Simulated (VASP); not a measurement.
BaTe:

```
CELL_PARAMETERS angstrom
0.00000 3.36391 3.36391
3.36391 0.00000 3.36391
3.36391 3.36391 0.00000
ATOMIC_POSITIONS crystal
Ba 0.00000 0.00000 0.00000
Te 0.50000 0.50000 0.50000
```

Base run:

| Property | Result |
| --- | --- |
| Program | VASP 6.6.1 |
| Functional | LDA |
| Potentials or basis | VASP PAW LDA potentials, release 64 (Ba_sv, Te) |
| Cutoff | 500 eV |
| k mesh | 7 × 7 × 7 |
| Occupations | fermi-dirac, width 0.05 eV |
| Spin | no spin polarisation |

Its results: band gap on the k mesh 1.15 eV (least direct gap 1.53 eV); pressure 3.0 GPa.

Problem. The run is repeated on the same cell with these changes: functional from LDA to r2SCAN; potentials or basis from VASP PAW LDA potentials, release 64 (Ba_sv, Te) to VASP PAW PBE potentials, release 64 (Ba_sv, Te); cutoff from 500 eV to 550 eV. What comes out?

Solution. Band gap on the k mesh 1.63 eV (least direct gap 2.01 eV); pressure 6.7 GPa.

Caveats: the cell stands under pressure; spin-orbit coupling is left out, which moves the levels of the heavy elements; an odd mesh through Γ misses points on the zone boundary, where band edges can lie; the PAW data sets were made with another functional, which shifts forces and pressure a little (at least some runs).

Wall time of the runs with 2 atoms in the input: LDA single point, 9.3 s; r2SCAN single point, 59 s. They ran on one MPI rank of Intel Xeon Platinum 8488C (Sapphire Rapids). Launch command: `mpirun -np 1 vasp_std > vasp.out`. This isn't a like-for-like benchmark. The hosts were shared, so the times are rough.
